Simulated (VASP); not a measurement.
# Al2O3 (P1) in VASP: single point with PBE

Aim: the single point of Al2O3 with PBE.

Everything below comes from runs of VASP 6.6.1. Logs are shortened: lines on timing, memory, paths and dates and some standing lists are left out, and cuts for length are marked.

## 1. The cell of the first run

The typed cell holds 20 atoms: a = 9.373 Å, b = 9.373 Å, c = 9.373 Å, α = 30.35°, β = 30.35°, γ = 30.35°.

## 2. Single point, PBE

Contents of INCAR:

```
SYSTEM = Al2O3
PREC = Accurate
ENCUT = 520
EDIFF = 1E-7
ISMEAR = -1
SIGMA = 0.17
LREAL = Auto
LASPH = .TRUE.
NELM = 100
ALGO = Normal
ISIF = 2
LWAVE = .FALSE.
LCHARG = .TRUE.
GGA = PE
LELF = .TRUE.
LVHAR = .TRUE.
NBANDS = 64
```

Contents of KPOINTS:

```
regular mesh
0
G
  4 4 4
  0 0 0
```

Contents of POSCAR:

```
Al2O3
1.0
   -2.4537300000     -1.4166620000      8.9340400000
    2.4537300000     -1.4166620000      8.9340400000
    0.0000000000      2.8333230000      8.9340400000
Al O
8 12
Direct
    0.2321724218      0.1056711360      0.1482747044
    0.1254097449      0.0290666265      0.0020261739
    0.4012040059      0.2743359315      0.2399697312
    0.4428040474      0.3886823632      0.4244963251
    0.7190072694      0.6645595510      0.6384187539
    0.6586246153      0.5255618904      0.5175520135
    0.8747171031      0.8059238780      0.7666616950
    1.0021723311      0.8357726049      0.8883020922
    1.0424511203      0.3156800412      0.4890063037
    0.6978923738      0.8737878473      0.2751326430
    0.3802865548      0.6012155079      0.8661055147
    0.6275530230      0.1298209987      0.8553006474
    0.8842357775      0.5300810824      0.1513801820
    0.2464904440      0.8469232544      0.5026951169
    0.4976694484      0.8004329961      0.0488022034
    0.1454230054      0.3869328700      0.7821446193
    0.8520191081      0.1149779504      0.3879218807
    0.0989814763      0.6769586784      0.3282523494
    0.4113519378      0.0808347252      0.5879181944
    0.7516259278      0.3085046389      0.0020988390
```

Potentials or basis: VASP PAW PBE potentials, release 64 (Al, O).

Run with:

```console
$ cat potpaw_PBE.64/Al/POTCAR potpaw_PBE.64/O/POTCAR > POTCAR
$ mpirun -np 1 vasp_std > vasp.out
```

OUTCAR:

```text
SYSTEM = Al2O3
   PREC = Accurate
   ENCUT = 520
   EDIFF = 1E-7
   ISMEAR = -1
   LREAL = Auto
   LASPH = .TRUE.
   NELM = 100
   ISIF = 2
   GGA = PE

 ion  position               nearest neighbor table
   1  0.232  0.106  0.148-  14 1.80  15 1.89  17 1.93  13 2.03  12 2.03  16 2.21   7 2.71   7 2.81
                             2 2.95   7 3.05   6 3.35
   2  0.125  0.029  0.002-  18 1.73  20 1.82  19 1.88  16 2.01  15 2.25  17 2.40   4 2.75   1 2.95
                             5 2.97   4 3.01   5 3.13   5 3.14   4 3.17
   3  0.401  0.274  0.240-   9 1.63  11 1.82  10 1.83  20 1.95  19 1.99  18 2.42   5 2.88   5 2.91
                             4 3.06   8 3.15   5 3.20   8 3.30   6 3.36
   4  0.443  0.389  0.424-  16 1.69  17 1.92  19 1.95  18 2.07  15 2.10  20 2.49   2 2.75   2 3.01
                             3 3.06   2 3.17   7 3.19   7 3.24
   5  0.719  0.665  0.638-  20 1.80  18 1.85  19 1.87  11 2.09  10 2.11   9 2.30   6 2.87   3 2.88
                             3 2.91   2 2.97   2 3.13   2 3.14   3 3.20
   6  0.659  0.526  0.518-  13 1.91  10 1.94  12 1.97   9 1.98  11 2.02  14 2.03   8 2.72   8 2.84
                             5 2.87   8 2.98   1 3.35   3 3.36
   7  0.875  0.806  0.767-  15 1.85  17 1.88  13 1.94  12 2.04  14 2.05  16 2.08   8 2.51   1 2.71
                             1 2.81   1 3.05   4 3.19   4 3.24
   8  0.002  0.836  0.888-  11 1.87  12 1.93  14 1.95  10 2.01  13 2.02   9 2.41   7 2.51   6 2.72
                             6 2.84   6 2.98   3 3.15   3 3.30
   9  0.042  0.316  0.489-   3 1.63   6 1.98   5 2.30   8 2.41
  10  0.698  0.874  0.275-   3 1.83   6 1.94   8 2.01   5 2.11
  11  0.380  0.601  0.866-   3 1.82   8 1.87   6 2.02   5 2.09
  12  0.628  0.130  0.855-   8 1.93   6 1.97   1 2.03   7 2.04
  13  0.884  0.530  0.151-   6 1.91   7 1.94   8 2.02   1 2.03
  14  0.246  0.847  0.503-   1 1.80   8 1.95   6 2.03   7 2.05
  15  0.498  0.800  0.049-   7 1.85   1 1.89   4 2.10   2 2.25
  16  0.145  0.387  0.782-   4 1.69   2 2.01   7 2.08   1 2.21
  17  0.852  0.115  0.388-   7 1.88   4 1.92   1 1.93   2 2.40
  18  0.099  0.677  0.328-   2 1.73   5 1.85   4 2.07   3 2.42
  19  0.411  0.081  0.588-   5 1.87   2 1.88   4 1.95   3 1.99
  20  0.752  0.309  0.002-   5 1.80   2 1.82   3 1.95   4 2.49

  LATTYP: Found a trigonal (rhomboedric) cell.
 ALAT       =     9.3725553003
 COS(alpha) =     0.8629220752

  Lattice vectors:

 A1 = (  -2.4537300000,  -1.4166620000,   8.9340400000)
 A2 = (   2.4537300000,  -1.4166620000,   8.9340400000)
 A3 = (   0.0000000000,   2.8333230000,   8.9340400000)

Analysis of symmetry for initial positions (statically):
=====================================================================
 Subroutine PRICEL returns:
 Original cell was already a primitive cell.

 Routine SETGRP: Setting up the symmetry group for a
 trigonal (rhombohedral) supercell.

 Subroutine GETGRP returns: Found  1 space group operations
[... 166 lines left out ...]
   EMIN   =  10.00;   EMAX   =-10.00  energy-range for DOS
   EFERMI =   0.00;   METHOD = LEGACY
   ISMEAR =    -1;   SIGMA  =   0.17  broadening in eV -4-tet -1-fermi 0-gaus
   EFERMI_NEDOS =   21; number of points for ismear=-14 and -15
   IALGO  =     38    algorithm
   IMIX   =      4    mixing-type and parameters
     AMIX     =   0.40;   BMIX     =  1.00
     AMIX_MAG =   1.60;   BMIX_MAG =  1.00
  volume/ion in A,a.u.               =       9.32        62.87
  Fermi-wavevector in a.u.,A,eV,Ry     =   1.312405  2.480086 23.434770  1.722407
  Thomas-Fermi vector in A             =   2.442800
   LORBIT       =      0    0 simple, 1 ext, 2 COOP (PROOUT), +10 PAW based schemes
   GGA     = PE    functional components
   LHFCALC =     F    Hartree Fock is set to
   AEXX    =    0.0000 exact exchange contribution
   IVDW    =     0    specifies the selected vdW correction
   LEPSILON=     F    determine dielectric tensor
   LRPA    =     F    only Hartree local field effects (RPA)
 non-spin polarized calculation
  energy-cutoff  :      520.00
  volume of cell :      186.33
 maximum number of plane-waves:      5040
 NGX is ok and might be reduce to    70
   NGX = 35   NGY = 35   NGZ = 35

 number of electron      95.9999990 magnetization

 Free energy of the ion-electron system (eV)
  ---------------------------------------------------
  ext. energy  EPLUGINS =         0.00000000
  ---------------------------------------------------
  free energy    TOTEN  =      -144.71249261 eV

  energy without entropy =     -144.71248202  energy(sigma->0) =     -144.71248732

 E-fermi :   8.0949     XC(G=0): -11.2348

 val. band max:        5.9359358490   @ k =   0.5000   0.5000   0.5000
 cond. band min:       9.7637223471   @ k =   0.0000   0.0000   0.0000
 fundamental gap:      3.8277864982
 Fermi energy:         8.0949321695

 k-point     1 :       0.0000    0.0000    0.0000
  band No.  band energies     occupation
      1     -13.5314      2.00000
      2     -12.8874      2.00000
      3     -12.4428      2.00000
      4     -11.6861      2.00000
      5     -11.5569      2.00000
      6     -11.2541      2.00000
[... 1501 lines left out ...]
     59      15.4879      0.00000
     60      15.7475      0.00000

 [... further k-points ...]

 [bands above 60 left out]

------------------------ aborting loop because EDIFF is reached ----------------------------------------

  FORCE on cell =-STRESS in cart. coord.  units (eV):
  Direction    XX          YY          ZZ          XY          YZ          ZX
  --------------------------------------------------------------------------------------
  -------------------------------------------------------------------------------------
  Total       -5.9219684      1.0864810     -7.2232592     -0.1858043      2.6410668      1.8386472
  in kB      -50.9195564      9.3420168    -62.1085974     -1.5976227     22.7089948     15.8094561
  external PRESSURE =     -34.5620457 kB  Pullay stress =       0.0000000 kB

 VOLUME and BASIS-vectors are now :
 -----------------------------------------------------------------------------
  energy-cutoff  :      520.00
  volume of cell :      186.33
      direct lattice vectors                 reciprocal lattice vectors
    -2.453730000 -1.416662000  8.934040000    -0.203771401 -0.117647474  0.037310477
     2.453730000 -1.416662000  8.934040000     0.203771401 -0.117647474  0.037310477
     0.000000000  2.833323000  8.934040000     0.000000000  0.235294948  0.037310490

 POSITION                                       TOTAL-FORCE (eV/Angst)
 -----------------------------------------------------------------------------------
     -0.31040     -0.05850      4.34300         1.374853     -1.256451     -0.559396
     -0.23640     -0.21310      1.39820         1.505012     -0.894357      1.468024
     -0.31130     -0.27710      8.17920        -2.183545     -1.498983      2.017519
     -0.13280      0.02480     11.22100        -0.964360     -3.318640     -1.189953
     -0.13360     -0.15120     18.06450        -0.785110     -1.712896     -2.200648
     -0.32650     -0.21120     15.20340        -0.269415      0.040273      0.807268
[... 12 lines left out ...]
     -0.81100      0.96850      9.64970        -1.753910      1.689470      1.352447
     -1.08730     -1.49590      9.49000         1.298643     -0.337604      1.027961
 -----------------------------------------------------------------------------------
    total drift:                               -0.001663     -0.000423     -0.000408

  FREE ENERGIE OF THE ION-ELECTRON SYSTEM (eV)
  ---------------------------------------------------
  free  energy   TOTEN  =      -144.7124926100 eV

  energy  without entropy=     -144.7124820216  energy(sigma->0) =     -144.71248732
```

Wall time 37 min (1 thread of Intel Xeon Platinum 8488C (Sapphire Rapids), shared host); peak memory 0.8 GiB.

Results:

```
Free energy            : -144.7125 eV
Pressure               : -3.5 GPa
Largest force          : 6.251 eV/Å
Band gap on the k mesh : 3.83 eV (least direct gap 3.84 eV)
```

Forces in eV/Å, atoms in the order of the input:
```
Al   1.375 -1.256 -0.559
Al   1.505 -0.894  1.468
Al  -2.184 -1.499  2.018
Al  -0.964 -3.319 -1.190
Al  -0.785 -1.713 -2.201
Al  -0.269  0.040  0.807
Al  -0.047  0.933 -1.863
Al   1.110 -0.008  2.298
O    2.339  4.764 -3.304
O   -0.010 -0.966 -1.350
O   -0.001 -0.487 -1.056
O    0.604 -1.112 -0.924
O   -1.639 -1.844  2.229
O   -0.541  2.319 -0.243
O    0.410  1.477 -1.295
O    1.055  1.033  2.820
O   -0.508  1.178 -0.473
O   -0.993  0.002  0.436
O   -1.754  1.689  1.352
O    1.299 -0.338  1.028
```

Caveat: the stress differs along the axes, from -6 to 1 GPa; forces of over 1 eV/Å act on the atoms, so gaps and moduli don't describe the material at rest. A k mesh can miss the band edges.
